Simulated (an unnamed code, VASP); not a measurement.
## HfO2 in VASP and in the unnamed code

```xyz
6
Lattice="3.6125 0.0000 0.0000 0.0000 3.6125 0.0000 0.0000 0.0000 5.2542" Properties=species:S:1:pos:R:3 pbc="T T T"
Hf    1.8062    1.8062    2.6271
Hf    0.0000    0.0000    0.0000
O     0.0000    1.8062    3.6287
O     1.8062    0.0000    4.2527
O     1.8062    0.0000    1.6256
O     0.0000    1.8062    1.0016
```

Change from the starting cell: hydrostatic strain +1.0%.

Alike in both runs: task single point; functional HSE06; k mesh 4 × 4 × 4; no spin polarisation.

|  | VASP | unnamed code |
| --- | --- | --- |
| version | VASP 6.6.1 | unnamed code |
| potentials or method | VASP PAW PBE potentials, release 64 (Hf_pv, O) | plane waves, PAW |
| plane-wave cutoff (eV) | 520 | 420 |
| occupations | gaussian, width 0.01 eV | fixed |
| valence electrons in the cell | 44 | 76 |

|  | VASP | unnamed code | unnamed code less VASP |
| --- | --- | --- | --- |
| gap on the k mesh at the Fermi level (eV) | 6.25 | 6.35 | +0.104 |
| pressure (GPa) | -10.0 | -5.9 | +4.15 |
| traceless stress, the component that is largest in VASP (GPa) | 1.90 | 1.50 | -0.403 |
| rms of the force components (eV/Å) | 0.033 | 0.016 | -0.0171 |

Atom by atom the forces differ by 0.049 eV/Å (rms over components). One of these differences is far larger than is usual between the two programs; its cause wasn't traced. VASP's potentials hold 44 valence electrons a cell and the unnamed code's 76, so a difference there can come from the potentials and not from the codes. The unnamed code's warnings: stress exchange threshold loose, stress scf threshold loose.

The k mesh is coarse, so the values compare programs but aren't converged. Neither program's run includes spin-orbit coupling.

Cost of the runs:

|  | VASP | unnamed code |
| --- | --- | --- |
| wall time | not given | 23 s |
| run on | 2 cores (one MPI rank each) | 2 threads |
| processor | Intel Xeon 6975P-C (Granite Rapids) | AMD EPYC 7R13 (Zen 3) |
| GPUs | none | 1 NVIDIA H100 GPU |
| launch command | `mpirun -np 2 vasp_std > vasp.out` | not recorded |

Each time is that of a single run on a host shared with other jobs, which can slow it. A run may also have computed things that aren't shown. The unnamed code was a development build.
